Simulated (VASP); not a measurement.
**Nb: single point with revPBE**

The system is Nb.

```
CELL_PARAMETERS angstrom
4.90356 0.00000 0.00000
-2.45178 4.24661 0.00000
0.00000 0.00000 2.69901
ATOMIC_POSITIONS crystal
Nb 0.00000 0.00000 0.00000
Nb 0.33333 0.66667 0.50000
Nb 0.66667 0.33333 0.50000
```

This isn't the form of Nb at room conditions, which is bcc.

- Program: VASP 6.6.1
- Task: single point
- Functional: revPBE
- Potentials or basis: VASP PAW PBE potentials, release 64 (Nb_sv)
- Cutoff: 520 eV
- k mesh: 9 × 9 × 13
- Occupations: fermi-dirac, width 0.1 eV
- Spin: no spin polarisation

| Property | Result |
| --- | --- |
| Pressure | -0.3 GPa |
| Band gap on the k mesh | zero (an odd number of electrons rules out a gap without spin polarisation) |

Stress tensor (GPa, compression positive):
```
 0.05  0.00  0.00
 0.00  0.05  0.00
 0.00  0.00 -0.95
```

Levels at points of the mesh, in eV from the Fermi level:
| k point | band 16 | band 17 | band 18 | band 19 | band 20 | band 21 | band 22 | band 23 | band 24 | band 25 |
| --- | --- | --- | --- | --- | --- | --- | --- | --- | --- | --- |
| (0.00, 0.00, 0.00) | -1.19 | -1.19 | -1.19 | -1.19 | -0.96 | 0.62 | 0.62 | 2.86 | 2.86 | 2.89 |

Wall time 43 s on 1 thread of Intel(R) Xeon(R) 6975P-C (Granite Rapids) (shared host), peak memory 0.22 GiB.

Caveat: the PAW data sets were made with another functional, which shifts forces and pressure a little.
